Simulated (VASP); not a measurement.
# Sb (Im-3m) in VASP: elastic constants with PBEsol

Aim: the elastic constants of Sb with PBEsol.

All numbers are computed with VASP 6.6.1; they aren't measurements. Logs are shortened: lines on timing, memory, paths and dates and some standing lists are left out, and cuts for length are marked.

**1. The cell of the first run**

It takes space group Im-3m (No. 229, cubic). The conventional cell has a = 3.743 Å, b = 3.743 Å, c = 3.743 Å, α = 90.00°, β = 90.00°, γ = 90.00°. Sb (site symmetry m-3m) has 14 Sb at 3.24 to 3.74 Å within 4.3 Å.

This isn't the form of Sb at room conditions, which is rhombohedral.

**2. Elastic constants, PBEsol**

Contents of INCAR:

```
  PREC = Accurate
  ENCUT = 500
  EDIFF = 1E-8
  ISMEAR = -1
  SIGMA = 0.05
  LREAL = F
  LASPH = T
  NELM = 120
  ALGO = Normal
  ISIF = 3
  LWAVE = F
  LCHARG = F
  GGA = PS
  NBANDS = 14
  IBRION = 6
  NFREE = 2
  POTIM = 0.015
  NSW = 1
  GGA_COMPAT = F
```

Contents of KPOINTS:

```
regular mesh
0
Gamma
  8 8 8
```

Contents of POSCAR:

```
Sb
1.0
   -1.8713408863      1.8713408863      1.8713408863
    1.8713408863     -1.8713408863      1.8713408863
    1.8713408863      1.8713408863     -1.8713408863
Sb
1
Direct
    0.0000000000      0.0000000000      0.0000000000
```

Potentials or basis: VASP PAW PBE potentials, release 64 (Sb_d_GW).

Command:

```
$ cat potpaw_PBE.64/Sb_d_GW/POTCAR > POTCAR
$ mpirun -np 1 vasp_std > vasp.out
```

OUTCAR:

```text
PREC = Accurate
   ENCUT = 500
   EDIFF = 1E-8
   ISMEAR = -1
   LREAL = F
   LASPH = T
   NELM = 120
   ISIF = 3
   GGA = PS
   IBRION = 6
   NFREE = 2
   POTIM = 0.015
   NSW = 1

 ion  position               nearest neighbor table
   1  0.000  0.000  0.000-

  LATTYP: Found a body centered cubic cell.
 ALAT       =     3.7426817726

  Lattice vectors:

 A1 = (  -1.8713408863,   1.8713408863,   1.8713408863)
 A2 = (   1.8713408863,  -1.8713408863,   1.8713408863)
 A3 = (   1.8713408863,   1.8713408863,  -1.8713408863)

Analysis of symmetry for initial positions (statically):
=====================================================================
 Subroutine PRICEL returns:
 Original cell was already a primitive cell.

 Routine SETGRP: Setting up the symmetry group for a
 body centered cubic supercell.

 Subroutine GETGRP returns: Found 48 space group operations
 (whereof 48 operations were pure point group operations)
 out of a pool of 48 trial point group operations.

The static configuration has the point symmetry O_h .

Analysis of symmetry for dynamics (positions and initial velocities):
=====================================================================
 Subroutine PRICEL returns:
 Original cell was already a primitive cell.

 Routine SETGRP: Setting up the symmetry group for a
 body centered cubic supercell.

 Subroutine GETGRP returns: Found 48 space group operations
 (whereof 48 operations were pure point group operations)
 out of a pool of 48 trial point group operations.

The dynamic configuration has the point symmetry O_h .

 Subroutine INISYM returns: Found 48 space group operations
 (whereof 48 operations are pure point group operations),
 and found     1 'primitive' translations

----------------------------------------------------------------------------------------

                                     Primitive cell

  volume of cell :      26.2131

  direct lattice vectors                    reciprocal lattice vectors
    -1.871340886  1.871340886  1.871340886     0.000000000  0.267188092  0.267188092
     1.871340886 -1.871340886  1.871340886     0.267188092  0.000000000  0.267188092
     1.871340886  1.871340886 -1.871340886     0.267188092  0.267188092  0.000000000

  length of vectors
     3.241257493  3.241257493  3.241257493     0.377861023  0.377861023  0.377861023

  position of ions in fractional coordinates (direct lattice)
     0.000000000  0.000000000  0.000000000

  ion indices of the primitive-cell ions
   primitive index   ion index
                 1           1

----------------------------------------------------------------------------------------

 KPOINTS: regular mesh

Automatic generation of k-mesh.
 Grid dimensions read from file:
 generate k-points for:    8    8    8

 Generating k-lattice:

  Cartesian coordinates                     Fractional coordinates (reciprocal lattice)
     0.000000000  0.033398511  0.033398511     0.125000000  0.000000000  0.000000000
     0.033398511  0.000000000  0.033398511     0.000000000  0.125000000  0.000000000
     0.033398511  0.033398511  0.000000000     0.000000000  0.000000000  0.125000000

  Length of vectors
     0.047232628  0.047232628  0.047232628

  Shift w.r.t. Gamma in fractional coordinates (k-lattice)
     0.000000000  0.000000000  0.000000000

 Subroutine IBZKPT returns following result:
[... 93 lines left out ...]
  ext. energy  EPLUGINS =         0.00000000
  ---------------------------------------------------
  free energy    TOTEN  =        -4.38356700 eV

  energy without entropy =       -4.37803534  energy(sigma->0) =       -4.38080117

------------------------ aborting loop because EDIFF is reached ----------------------------------------

  FORCE on cell =-STRESS in cart. coord.  units (eV):
  Direction    XX          YY          ZZ          XY          YZ          ZX
  --------------------------------------------------------------------------------------
  -------------------------------------------------------------------------------------
  Total       -0.1708621     -0.1708621     -0.1708621      0.0000000     -0.0000000      0.0000000
  in kB      -10.4432945    -10.4432945    -10.4432945      0.0000000     -0.0000000      0.0000000
  external PRESSURE =     -10.4432945 kB  Pullay stress =       0.0000000 kB
[... 86 lines left out ...]
  FREE ENERGIE OF THE ION-ELECTRON SYSTEM (eV)
  ---------------------------------------------------
  free  energy   TOTEN  =        -4.3842050280 eV

  energy  without entropy=       -4.3796613203  energy(sigma->0) =       -4.38193317

[... ionic steps 4 to 12 ...]

--------------------------------------- Ionic step       13  -------------------------------------------

 number of electron      14.9999988 magnetization

------------------------ aborting loop because EDIFF is reached ----------------------------------------
[... 65 lines left out ...]
--------------------------------------- Ionic step       15  -------------------------------------------

 number of electron      14.9999992 magnetization

 Free energy of the ion-electron system (eV)
  ---------------------------------------------------
  ext. energy  EPLUGINS =         0.00000000
  ---------------------------------------------------
  free energy    TOTEN  =        -4.38357406 eV

  energy without entropy =       -4.37804240  energy(sigma->0) =       -4.38080823

 E-fermi :   6.3403     XC(G=0): -10.9043

 val. band max:        6.2898409723   @ k =  -0.2500   0.2500   0.1250
 cond. band min:       6.4556226189   @ k =  -0.2500   0.2500   0.2500
 fundamental gap:      0.1657816466
 Fermi energy:         6.3402523979

 k-point     1 :       0.0000    0.0000    0.0000
  band No.  band energies     occupation
      1     -22.7369      2.00000
      2     -22.7369      2.00000
      3     -22.7369      2.00000
      4     -22.6595      2.00000
      5     -22.6595      2.00000
      6      -6.6322      2.00000
      7      12.1131      0.00000
      8      12.1131      0.00000
      9      12.1131      0.00000
     10      17.8719      0.00000
     11      17.8719      0.00000
     12      17.8719      0.00000
     13      18.1552      0.00000
     14      18.1552      0.00000
[... 377 lines left out ...]
      1     -22.7129      2.00000
      2     -22.6944      2.00000
      3     -22.6876      2.00000
      4     -22.6622      2.00000
      5     -22.6333      2.00000
      6      -2.4751      2.00000
      7       3.7625      2.00000
      8       6.1395      1.96454
      9       7.1343      0.00000
     10      11.5869      0.00000
     11      16.1903      0.00000
     12      18.5204      0.00000
     13      19.2587      0.00000
     14      23.0504      0.00000

 [... further k-points ...]
[... 5 lines left out ...]
  --------------------------------------------------------------------------------------
  -------------------------------------------------------------------------------------
  Total       -0.1719428     -0.1719428     -0.1719428      0.0000000      0.0000000     -0.0000000
  in kB      -10.5093495    -10.5093495    -10.5093495      0.0000000      0.0000000     -0.0000000
  external PRESSURE =     -10.5093495 kB  Pullay stress =       0.0000000 kB
[... 16 lines left out ...]
  FREE ENERGIE OF THE ION-ELECTRON SYSTEM (eV)
  ---------------------------------------------------
  free  energy   TOTEN  =        -4.3835740579 eV

  energy  without entropy=       -4.3780423984  energy(sigma->0) =       -4.38080823

 INTERNAL STRAIN TENSORS FROM STRAINED CELLS
 ============================================

 INTERNAL STRAIN TENSOR FOR ION    1 for displacements in x,y,z  (eV/Angst):
          X           Y           Z          XY          YZ          ZX
  --------------------------------------------------------------------------------
  x    -0.00000    -0.00000    -0.00000    -0.00000     0.00000    -0.00000
  y    -0.00000    -0.00000     0.00000     0.00000     0.00000    -0.00000
  z    -0.00000    -0.00000     0.00000     0.00000    -0.00000     0.00000

 INTERNAL STRAIN TENSORS FROM DISPLACED ATOMS
 ============================================

 INTERNAL STRAIN TENSOR FOR ION    1 for displacements in x,y,z  (eV/Angst):
          X           Y           Z          XY          YZ          ZX
  --------------------------------------------------------------------------------
  x     0.00000     0.00000     0.00000     0.00000     0.00000     0.00000
  y     0.00000     0.00000     0.00000     0.00000     0.00000     0.00000
  z     0.00000     0.00000     0.00000     0.00000     0.00000     0.00000

 Eigenvectors and eigenvalues of the dynamical matrix
 ----------------------------------------------------

   1 f/i=    0.000000 THz     0.000000 2PiTHz    0.000000 cm-1     0.000000 meV
             X         Y         Z           dx          dy          dz
      0.000000  0.000000  0.000000     0.963518   -0.267644    0.000000

   2 f/i=    0.000000 THz     0.000000 2PiTHz    0.000000 cm-1     0.000000 meV
             X         Y         Z           dx          dy          dz
      0.000000  0.000000  0.000000    -0.267644   -0.963518    0.000000

   3 f/i=    0.000000 THz     0.000000 2PiTHz    0.000000 cm-1     0.000000 meV
             X         Y         Z           dx          dy          dz
      0.000000  0.000000  0.000000     0.000000    0.000000    1.000000

--------------------------------------------------------------------------------------------------------

 ELASTIC MODULI CONTR FROM IONIC RELAXATION (kBar)
 Direction    XX          YY          ZZ          XY          YZ          ZX
 --------------------------------------------------------------------------------
 XX           0.0000      0.0000      0.0000      0.0000      0.0000      0.0000
 YY           0.0000      0.0000      0.0000      0.0000      0.0000      0.0000
 ZZ           0.0000      0.0000      0.0000      0.0000      0.0000      0.0000
 XY           0.0000      0.0000      0.0000      0.0000      0.0000      0.0000
 YZ           0.0000      0.0000      0.0000      0.0000      0.0000      0.0000
 ZX           0.0000      0.0000      0.0000      0.0000      0.0000      0.0000
 --------------------------------------------------------------------------------

 TOTAL ELASTIC MODULI (kBar)
 Direction    XX          YY          ZZ          XY          YZ          ZX
 --------------------------------------------------------------------------------
 XX        1055.1135    412.6823    412.6823     -0.0000      0.0000      0.0000
 YY         412.6823   1055.1135    412.6823      0.0000      0.0000     -0.0000
 ZZ         412.6823    412.6823   1055.1135      0.0000      0.0000      0.0000
 XY          -0.0000      0.0000      0.0000     59.0939      0.0000     -0.0000
 YZ           0.0000      0.0000      0.0000      0.0000     59.0939      0.0000
 ZX           0.0000     -0.0000      0.0000     -0.0000      0.0000     59.0939
 --------------------------------------------------------------------------------
```

Run time: 2.1 min. Hardware: 1 thread of Intel Xeon 6975P-C (Granite Rapids), shared host; peak memory 0.24 GiB.

What came out:

```yaml
Elastic_constants_C11_C12_C44: 104, 40, 6 GPa
Voigt_bulk_modulus: 62 GPa
```

Elastic tensor in Voigt notation (GPa, in the Cartesian axes of the cell as first typed):
```
104  40  40   0   0   0
 40 104  40   0   0   0
 40  40 104   0   0   0
  0   0   0   6   0   0
  0   0   0   0   6   0
  0   0   0   0   0   6
```

Clamped-ion elastic tensor (GPa):
```
104  40  40   0   0   0
 40 104  40   0   0   0
 40  40 104   0   0   0
  0   0   0   6   0   0
  0   0   0   0   6   0
  0   0   0   0   0   6
```

Pressure term: the cell is under a tension of 1.0 GPa (a pressure of −1.0 GPa), the mean of the first three numbers on the first "in kB" line of OUTCAR. By convention, VASP's IBRION = 6 tables give the curvature of the energy in logarithmic strain, while the moduli and stability follow from the slopes of stress against strain. In a stressed cell the two differ by the pressure in the nine constants of the upper-left block (C11, C12, …, C33). So 1.0 GPa was taken from those nine, and the others, such as C44, are unchanged. That makes C11 104 GPa in place of 106, and the Voigt bulk modulus 62 GPa in place of 63. The table in the OUTCAR excerpt is as VASP printed it.

Caveat: the cell is under stress, which shifts elastic constants; the PAW data sets were made with another functional, which shifts forces and pressure a little; spin-orbit coupling is left out, which moves the levels of the heavy elements.
